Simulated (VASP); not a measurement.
Write the native input for VASP 6.6.1 that does the following.

| Property | Result |
| --- | --- |
| Task | single point |
| Functional | PBE |
| Potentials or basis | VASP PAW PBE potentials, release 64 (Cr_pv, Ca_sv, F) |
| Cutoff | 520 eV |
| k mesh | 8 × 3 × 5 |
| Occupations | fermi-dirac, width 0.1 eV |
| Spin | no spin polarisation |
| Dipole correction | no |
| Further INCAR settings | ALGO = Normal; EDIFF = 1e-07; NBANDS = 73 |

The structure of Ca2CrF4 lies in POSCAR:

```
Ca2CrF4
1.0
    3.4423240000      0.0000000000      0.0000000000
    0.0000000000      9.8180250000      0.0000000000
   -0.2896060000      0.0000000000      5.8173930000
Cr Ca F
2 4 8
Direct
    0.0000000000      0.0000000000      0.0000000000
    0.0000000000      0.5000000000      0.5000000000
    0.5128000000      0.1826000000      0.4272000000
    0.4872000000      0.6826000000      0.0728000000
    0.4872000000      0.8174000000      0.5728000000
    0.5128000000      0.3174000000      0.9272000000
    0.5627000000      0.4507000000      0.2619000000
    0.4373000000      0.9507000000      0.2381000000
    0.4373000000      0.5493000000      0.7381000000
    0.5627000000      0.0493000000      0.7619000000
    0.0061000000      0.1922000000      0.1367000000
    0.9939000000      0.6922000000      0.3633000000
    0.9939000000      0.8078000000      0.8633000000
    0.0061000000      0.3078000000      0.6367000000
```

These files were run (other wordings do the same):

INCAR

```
ALGO = Normal
EDIFF = 1E-7
ENCUT = 520
GGA = PE
ISIF = 2
ISMEAR = -1
LASPH = True
LCHARG = False
LREAL = False
LWAVE = False
NBANDS = 73
NELM = 80
PREC = Accurate
SIGMA = 0.1
```

KPOINTS

```
k-points
0
Gamma
  8 3 5
```

Potentials or basis: VASP PAW PBE potentials, release 64 (Cr_pv, Ca_sv, F).

Command:

```bash
$ cat potpaw_PBE.64/Cr_pv/POTCAR potpaw_PBE.64/Ca_sv/POTCAR potpaw_PBE.64/F/POTCAR > POTCAR
$ mpirun -np 1 vasp_std > vasp.out
```

It gave:

```yaml
Pressure: 3.7 GPa
Largest_force: 1.140 eV/Å
Band_gap_on_the_k_mesh: zero (bands 60 and 61 overlap by 0.22 eV)
```

Caveat: the stress differs along the axes, from -0 to 7 GPa; the run has no spin polarisation; semilocal functionals often make such compounds metallic where correlation or magnetic order opens a gap, which also shifts bond lengths; forces of over 1 eV/Å act on the atoms, so gaps and moduli don't describe the material at rest.

It took 24 min on 1 thread of Intel(R) Xeon(R) Platinum 8488C (Sapphire Rapids), with other jobs on the host, peak memory 0.62 GiB.
